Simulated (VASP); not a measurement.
# K3ErC2 (P-3m1) in VASP: a series of runs

The runs below take K3ErC2 through relaxation of cell and atoms, single point, with PBE.

All numbers are computed with VASP 6.6.1; they aren't measurements. Logs are shortened: lines on timing, memory, paths and dates and some standing lists are left out, and cuts for length are marked.

### Step 1. The cell of the first run

It takes space group P-3m1 (No. 164, trigonal). Conventional cell: a = 3.922 Å, b = 3.922 Å, c = 14.534 Å, α = 90.00°, β = 90.00°, γ = 120.00°. Within 4.0 Å of K (site symmetry 3m) lie 4 C at 3.00 to 3.91 Å and 3 Er at 3.71 Å and 6 K at 3.92 Å. Within 5.1 Å of K (site symmetry -3m) lie 12 K at 3.92 to 4.89 Å. Within 3.3 Å of Er (site symmetry -3m) lie 6 C at 2.46 Å. Within 3.3 Å of C (site symmetry 3m) lie 3 Er at 2.46 Å and 3 C at 2.99 Å and 3 K at 3.00 Å.

The cell was generated, and may not be a known phase.

### Step 2. Relaxation of cell and atoms, PBE

Contents of INCAR:

```
SYSTEM = K3ErC2
PREC = Accurate
ENCUT = 600
EDIFF = 1E-7
ISMEAR = 0
SIGMA = 0.1
LREAL = .False.
LASPH = .True.
NELM = 200
ALGO = Normal
ISIF = 3
LWAVE = .False.
LCHARG = .False.
GGA = PE
IBRION = 2
NSW = 100
EDIFFG = -0.01
GGA_COMPAT = .False.
NELMIN = 4
LMAXMIX = 6
```

Contents of KPOINTS:

```
regular mesh
0
Gamma
  12 12 4
  0 0 0
```

Contents of POSCAR:

```
K3ErC2
1.0
    3.9215534714      0.0000000000      0.0000000000
   -1.9607767357      3.3961649285      0.0000000000
    0.0000000000      0.0000000000     14.5343397415
K Er C
3 1 2
Direct
    0.3333333333      0.6666666667      0.7979003109
    0.6666666667      0.3333333333      0.2020996891
    0.0000000000      0.0000000000      0.5000000000
    0.0000000000      0.0000000000      0.0000000000
    0.3333333333      0.6666666667      0.0669868255
    0.6666666667      0.3333333333      0.9330131745
```

Potentials or basis: VASP PAW PBE potentials, release 64 (K_sv, Er_3, C), 4f in core.

Started as:

```console
> cat potpaw_PBE.64/K_sv/POTCAR potpaw_PBE.64/Er_3/POTCAR potpaw_PBE.64/C/POTCAR > POTCAR
> mpirun -np 1 vasp_std > vasp.out
```

OUTCAR:

```text
SYSTEM = K3ErC2
   PREC = Accurate
   ENCUT = 600
   EDIFF = 1E-7
   ISMEAR = 0
   LREAL = .False.
   LASPH = .True.
   NELM = 200
   ISIF = 3
   GGA = PE
   IBRION = 2
   NSW = 100
   EDIFFG = -0.01
   NELMIN = 4

 ion  position               nearest neighbor table
   1  0.333  0.667  0.798-   4 3.71   4 3.71   4 3.71
   2  0.667  0.333  0.202-   4 3.71   4 3.71   4 3.71
   3  0.000  0.000  0.500-
   4  0.000  0.000  0.000-   5 2.46   6 2.46   5 2.46   6 2.46   6 2.46   5 2.46   1 3.71   2 3.71
                             1 3.71   2 3.71   1 3.71   2 3.71
   5  0.333  0.667  0.067-   4 2.46   4 2.46   4 2.46
   6  0.667  0.333  0.933-   4 2.46   4 2.46   4 2.46

  LATTYP: Found a hexagonal cell.
 ALAT       =     3.9215534714
 C/A-ratio  =     3.7062709581

  Lattice vectors:

 A1 = (   3.9215534714,   0.0000000000,   0.0000000000)
 A2 = (  -1.9607767357,   3.3961649285,   0.0000000000)
 A3 = (   0.0000000000,   0.0000000000,  14.5343397415)

Analysis of symmetry for initial positions (statically):
=====================================================================
 Subroutine PRICEL returns:
 Original cell was already a primitive cell.

 Routine SETGRP: Setting up the symmetry group for a
 hexagonal supercell.

 Subroutine GETGRP returns: Found 12 space group operations
 (whereof 12 operations were pure point group operations)
 out of a pool of 24 trial point group operations.

The static configuration has the point symmetry D_3d.

Analysis of symmetry for dynamics (positions and initial velocities):
=====================================================================
 Subroutine PRICEL returns:
 Original cell was already a primitive cell.

 Routine SETGRP: Setting up the symmetry group for a
 hexagonal supercell.

 Subroutine GETGRP returns: Found 12 space group operations
 (whereof 12 operations were pure point group operations)
 out of a pool of 24 trial point group operations.

The dynamic configuration has the point symmetry D_3d.

 Subroutine INISYM returns: Found 12 space group operations
 (whereof 12 operations are pure point group operations),
 and found     1 'primitive' translations

----------------------------------------------------------------------------------------
[... 100 lines left out ...]
   NELM   =    200;   NELMIN=  4; NELMDL= -5     # of ELM steps
   EDIFF  = 0.1E-06   stopping-criterion for ELM
   LREAL  =      F    real-space projection
   EDIFFG = -.1E-01   stopping-criterion for IOM
   NSW    =    100    number of steps for IOM
   IBRION =      2    ionic relax: 0-MD 1-quasi-New 2-CG
   NFREE  =      1    steps in history (QN), initial steepest desc. (CG)
   ISIF   =      3    stress and relaxation
   ISYM   =      2    0-nonsym 1-usesym 2-fastsym
   POTIM  = 0.5000    time-step for ionic-motion
   TEBEG  =    0.0;   TEEND  =   0.0 temperature during run
   PSTRESS=    0.0 pullay stress
   NELECT =      44.0000    total number of electrons
   NUPDOWN=      -1.0000    fix difference up-down
   EMIN   =  10.00;   EMAX   =-10.00  energy-range for DOS
   EFERMI =   0.00;   METHOD = LEGACY
   ISMEAR =     0;   SIGMA  =   0.10  broadening in eV -4-tet -1-fermi 0-gaus
   EFERMI_NEDOS =   21; number of points for ismear=-14 and -15
   IALGO  =     38    algorithm
   IMIX   =      4    mixing-type and parameters
     AMIX     =   0.40;   BMIX     =  1.00
     AMIX_MAG =   1.60;   BMIX_MAG =  1.00
  volume/ion in A,a.u.               =      32.26       217.71
  Fermi-wavevector in a.u.,A,eV,Ry     =   0.999106  1.888037 13.581515  0.998213
  Thomas-Fermi vector in A             =   2.131374
   LORBIT       =      0    0 simple, 1 ext, 2 COOP (PROOUT), +10 PAW based schemes
   GGA     = PE    functional components
   LHFCALC =     F    Hartree Fock is set to
   AEXX    =    0.0000 exact exchange contribution
   IVDW    =     0    specifies the selected vdW correction
   LEPSILON=     F    determine dielectric tensor
   LRPA    =     F    only Hartree local field effects (RPA)
 conjugate gradient relaxation of ions
 non-spin polarized calculation
 Gauss-broadening in eV      SIGMA  =   0.10
  energy-cutoff  :      600.00
  volume of cell :      193.57
 maximum number of plane-waves:      6492
   NGX = 15   NGY = 15   NGZ = 59

--------------------------------------- Ionic step        1  -------------------------------------------

 number of electron      43.9999998 magnetization

 Free energy of the ion-electron system (eV)
  ---------------------------------------------------
  ext. energy  EPLUGINS =         0.00000000
  ---------------------------------------------------
  free energy    TOTEN  =       -21.24616600 eV

  energy without entropy =      -21.21229763  energy(sigma->0) =      -21.22923181

------------------------ aborting loop because EDIFF is reached ----------------------------------------

  FORCE on cell =-STRESS in cart. coord.  units (eV):
  Direction    XX          YY          ZZ          XY          YZ          ZX
  --------------------------------------------------------------------------------------
  -------------------------------------------------------------------------------------
  Total        0.2744376      0.2744376      0.0153480     -0.0000000      0.0000000      0.0000000
  in kB        2.2714956      2.2714956      0.1270340     -0.0000000      0.0000000      0.0000000
  external PRESSURE =       1.5566751 kB  Pullay stress =       0.0000000 kB
[... 147 lines left out ...]
--------------------------------------- Ionic step        5  -------------------------------------------

 number of electron      43.9999999 magnetization

 Free energy of the ion-electron system (eV)
  ---------------------------------------------------
  ext. energy  EPLUGINS =         0.00000000
  ---------------------------------------------------
  free energy    TOTEN  =       -21.24895592 eV

  energy without entropy =      -21.21561909  energy(sigma->0) =      -21.23228751

 E-fermi :   1.0895     XC(G=0):  -7.4793

 val. band max:        1.0847467080   @ k =   0.0000   0.0000   0.2500
 cond. band min:       1.1023047359   @ k =   0.3333   0.0833   0.0000
 fundamental gap:      0.0175580279
 Fermi energy:         1.0894611016

 k-point     1 :       0.0000    0.0000    0.0000
  band No.  band energies     occupation
      1     -31.1116      2.00000
      2     -29.9915      2.00000
      3     -29.9913      2.00000
      4     -22.1931      2.00000
      5     -21.8361      2.00000
      6     -21.8361      2.00000
[... 685 lines left out ...]
     25       1.7488      0.00000
     26       2.4854      0.00000

 [... further k-points ...]
[... 5 lines left out ...]
  --------------------------------------------------------------------------------------
  -------------------------------------------------------------------------------------
  Total       -0.0201532     -0.0201532     -0.0052552      0.0000000      0.0000000     -0.0000000
  in kB       -0.1657758     -0.1657758     -0.0432283      0.0000000      0.0000000     -0.0000000
  external PRESSURE =      -0.1249266 kB  Pullay stress =       0.0000000 kB
[... 21 lines left out ...]
  FREE ENERGIE OF THE ION-ELECTRON SYSTEM (eV)
  ---------------------------------------------------
  free  energy   TOTEN  =       -21.2489559244 eV

  energy  without entropy=      -21.2156190875  energy(sigma->0) =      -21.23228751

 reached required accuracy - stopping structural energy minimisation
```

OSZICAR:

```text
N       E                     dE             d eps       ncg     rms          rms(c)
DAV:   1     0.352797395390E+03    0.35280E+03   -0.21692E+04  5262   0.168E+03
DAV:   2     0.107146835995E+02   -0.34208E+03   -0.33593E+03  5718   0.513E+02
DAV:   3    -0.273085175625E+02   -0.38023E+02   -0.37398E+02  6574   0.134E+02
[... 60 lines left out ...]
DAV:   6    -0.212489530809E+02   -0.34862E-05   -0.27373E-05  5684   0.282E-02    0.943E-03
DAV:   7    -0.212489547600E+02   -0.16791E-05   -0.55976E-06  6406   0.141E-02    0.473E-03
DAV:   8    -0.212489555141E+02   -0.75409E-06   -0.65265E-07  3310   0.353E-03    0.237E-03
DAV:   9    -0.212489559127E+02   -0.39866E-06   -0.63731E-08  2630   0.261E-03    0.712E-04
DAV:  10    -0.212489559244E+02   -0.11687E-07   -0.15754E-08  2200   0.228E-03
   5 F= -.21248956E+02 E0= -.21232288E+02  d E =-.132751E-02
```

CONTCAR:

```text
K3ErC2
   1.00000000000000
     3.9420958370260983   -0.0000000000000000    0.0000000000000000
    -1.9710479185130492    3.4139551389855360   -0.0000000000000000
     0.0000000000000000    0.0000000000000000   14.4726978783891624
  K               Er              C
     3     1     2
Direct
     0.3333333332999970    0.6666666667000030    0.7974345071822810
     0.6666666667000030    0.3333333332999970    0.2025654928177191
     0.0000000000000000    0.0000000000000000    0.5000000000000000
     0.0000000000000000    0.0000000000000000    0.0000000000000000
     0.3333333332999970    0.6666666667000030    0.0655464322848818
     0.6666666667000030    0.3333333332999970    0.9344535677151181

  0.00000000E+00  0.00000000E+00  0.00000000E+00
  0.00000000E+00  0.00000000E+00  0.00000000E+00
  0.00000000E+00  0.00000000E+00  0.00000000E+00
  0.00000000E+00  0.00000000E+00  0.00000000E+00
  0.00000000E+00  0.00000000E+00  0.00000000E+00
  0.00000000E+00  0.00000000E+00  0.00000000E+00
```

It took 12 min on 1 thread of Intel Xeon 6975P-C (Granite Rapids), shared host; peak memory 0.67 GiB.

What came out:

- Free energy: -21.2490 eV
- Relaxed volume: 32.46 Å³/atom
- Relaxed cell: a = 3.942 Å, b = 3.942 Å, c = 14.473 Å, α = 90.00°, β = 90.00°, γ = 120.00°
- Space group after relaxing (to 0.1 Å): P-3m1 (No. 164)
- Energy gained by relaxing: 0.5 meV/atom
- Ionic steps: 5
- Pressure after relaxing: 0.0 GPa
- Band gap on the k mesh: zero (bands 22 and 23 overlap by 0.64 eV)

The path:
```
step  energy change (eV)  largest force (eV/Å)  pressure (GPa)  volume (Å³)
   1              0.0000                0.0574            0.16       193.57
   2             -0.0012                0.0621            0.02       194.45
   3             -0.0015                0.0654           -0.09       195.17
   4             -0.0022                0.0444           -0.06       195.04
   5             -0.0028                0.0014           -0.01       194.78
```

Final structure:
```
K Er C
1.0
     3.94210    0.00000    0.00000
    -1.97105    3.41396    0.00000
     0.00000    0.00000   14.47270
K Er C
3 1 2
Direct
  0.33333 0.66667 0.79743
  0.66667 0.33333 0.20257
  0.00000 0.00000 0.50000
  0.00000 0.00000 0.00000
  0.33333 0.66667 0.06555
  0.66667 0.33333 0.93445
```

Levels at points of the mesh, in eV from the Fermi level:
| k point | band 19 | band 20 | band 21 | band 22 | band 23 | band 24 | band 25 | band 26 |
| --- | --- | --- | --- | --- | --- | --- | --- | --- |
| (0.00, 0.00, 0.00) | -1.96 | -1.96 | -1.79 | -1.18 | 0.31 | 0.90 | 1.04 | 1.04 |
| (0.50, 0.00, 0.00) | -1.16 | -0.75 | -0.33 | -0.22 | 0.36 | 0.80 | 1.28 | 1.35 |
| (0.00, 0.00, 0.50) | -2.15 | -1.96 | -1.96 | -0.51 | -0.47 | 1.04 | 1.04 | 1.31 |
| (0.50, 0.00, 0.50) | -1.16 | -0.75 | -0.33 | -0.22 | 0.35 | 0.81 | 1.18 | 1.50 |

Caveat: spin-orbit coupling is left out, which moves the levels of the heavy elements; the 4f electrons are frozen in the core, so they carry no moment and show no levels.

### Step 3. Single point, PBE

This run uses another cell than the first one, of 29.45 Å³/atom.

Contents of INCAR:

```
ALGO     = Normal         # electronic algorithm
EDIFF    = 1E-6           # SCF threshold, eV
ENCUT    = 600            # plane-wave cutoff, eV
GGA      = PE             # functional
GGA_COMPAT= F            
ISIF     = 2              # what is computed and relaxed
ISMEAR   = 0              # smearing method
LASPH    = T              # aspherical terms in the spheres
LCHARG   = F              # write CHGCAR
LMAXMIX  = 6              # l up to which the mixer works
LREAL    = F              # projectors in reciprocal space
LWAVE    = F              # write WAVECAR
NBANDS   = 31             # bands
NELM     = 200            # most SCF steps
PREC     = Accurate       # precision mode
SIGMA    = 0.1            # smearing width, eV
```

Contents of KPOINTS:

```
k-points
0
Gamma
  6 6 2
```

Contents of POSCAR:

```
K3ErC2
1.0
    5.0470517800      0.0000000000      0.0000000000
   -2.5235258900      4.3708750600      0.0000000000
    0.0000000000      0.0000000000      8.0086275600
K Er C
3 1 2
Direct
    0.3333333300      0.6666666700      0.6480000000
    0.6666666700      0.3333333300      0.3520000000
    0.0000000000      0.0000000000      0.5000000000
    0.0000000000      0.0000000000      0.0000000000
    0.3333333300      0.6666666700      0.2479200100
    0.6666666700      0.3333333300      0.7520799900
```

Potentials or basis: VASP PAW PBE potentials, release 64 (K_sv, Er_3, C), 4f in core.

Started as:

```console
> cat potpaw_PBE.64/K_sv/POTCAR potpaw_PBE.64/Er_3/POTCAR potpaw_PBE.64/C/POTCAR > POTCAR
> mpirun -np 1 vasp_std > vasp.out
```

Run time: 2 min. Hardware: 1 thread of Intel Xeon Platinum 8488C (Sapphire Rapids), shared host; peak memory 0.35 GiB.

It converged, with:

| Property | Result |
| --- | --- |
| Free energy | -15.3962 eV |
| Pressure | -5.2 GPa |
| Largest force | 0.896 eV/Å |
| Band gap on the k mesh | zero (bands 22 and 23 overlap by 0.37 eV) |

Forces in eV/Å, atoms in the order of the input:
```
K    0.000  0.000  0.896
K    0.000  0.000 -0.896
K    0.000  0.000  0.000
Er   0.000  0.000  0.000
C    0.000  0.000 -0.674
C    0.000  0.000  0.674
```

Stress tensor (GPa, compression positive):
```
-4.94  0.00  0.00
 0.00 -4.94  0.00
 0.00  0.00 -5.62
```

Levels at points of the mesh, in eV from the Fermi level:
| k point | band 20 | band 21 | band 22 | band 23 | band 24 | band 25 |
| --- | --- | --- | --- | --- | --- | --- |
| (0.00, 0.00, 0.00) | -0.32 | 0.14 | 0.24 | 0.24 | 0.37 | 1.51 |
| (0.50, 0.00, 0.00) | -0.32 | -0.20 | -0.18 | 0.17 | 0.95 | 2.13 |
| (0.00, 0.00, 0.50) | -0.23 | -0.23 | 0.09 | 0.09 | 0.99 | 1.72 |
| (0.50, 0.00, 0.50) | -0.20 | -0.09 | -0.07 | 0.02 | 1.22 | 2.15 |

Caveat: the k points lie up to 0.39 Å⁻¹ apart; spin-orbit coupling is left out, which moves the levels of the heavy elements; the 4f electrons are frozen in the core, so they carry no moment and show no levels. Spin polarisation is off, so any magnetic state and its effect on volume and gap are missing.

### Step 4. Single point, PBE

Contents of INCAR:

```
SYSTEM = K3ErC2
  PREC = Accurate
  ENCUT = 600
  EDIFF = 1E-6
  ISMEAR = 0
  SIGMA = 0.1
  LREAL = .FALSE.
  LASPH = .TRUE.
  NELM = 200
  ALGO = Normal
  ISIF = 2
  LWAVE = .FALSE.
  LCHARG = .FALSE.
  GGA = PE
  NBANDS = 31
  GGA_COMPAT = .FALSE.
  LMAXMIX = 6
```

Contents of KPOINTS:

```
Automatic mesh
0
G
  6 6 2
  0 0 0
```

Contents of POSCAR:

```
K3ErC2
1.0
    3.9215534714      0.0000000000      0.0000000000
   -1.9607767357      3.3961649285      0.0000000000
    0.0000000000      0.0000000000     14.5343397415
K Er C
3 1 2
Direct
    0.3333333333      0.6666666667      0.7979003109
    0.6666666667      0.3333333333      0.2020996891
    0.0000000000      0.0000000000      0.5000000000
    0.0000000000      0.0000000000      0.0000000000
    0.3333333333      0.6666666667      0.0669868255
    0.6666666667      0.3333333333      0.9330131745
```

Started as:

```console
> cat potpaw_PBE.64/K_sv/POTCAR potpaw_PBE.64/Er_3/POTCAR potpaw_PBE.64/C/POTCAR > POTCAR
> mpirun -np 1 vasp_std > vasp.out
```

Wall time 3.1 min (1 thread of Intel Xeon Platinum 8488C (Sapphire Rapids), shared host); peak memory 0.39 GiB.

The run converged. Its results:

```
Free energy            : -21.2532 eV
Pressure               : 0.1 GPa
Largest force          : 0.004 eV/Å
Band gap on the k mesh : zero (bands 22 and 23 overlap by 0.67 eV)
```

Forces on the atoms (eV/Å):
```
K    0.000  0.000  0.003
K    0.000  0.000 -0.003
K    0.000  0.000  0.000
Er   0.000  0.000  0.000
C    0.000  0.000  0.004
C    0.000  0.000 -0.004
```

Levels at points of the mesh, in eV from the Fermi level:
```
           k point  band 20  band 21  band 22  band 23  band 24  band 25
(0.00, 0.00, 0.00)    -1.89    -1.89    -1.25     0.25     0.76     1.03
(0.50, 0.00, 0.00)    -0.77    -0.35    -0.16     0.30     0.63     1.13
(0.00, 0.00, 0.50)    -1.89    -1.89    -0.61    -0.55     1.03     1.03
(0.50, 0.00, 0.50)    -0.77    -0.35    -0.16     0.29     0.64     1.03
```

Caveat: spin-orbit coupling is left out, which moves the levels of the heavy elements; the 4f electrons are frozen in the core, so they carry no moment and show no levels.

[end of part 1 of 2]

The gap in the log of VASP goes by the Fermi energy; the results here count the filled bands.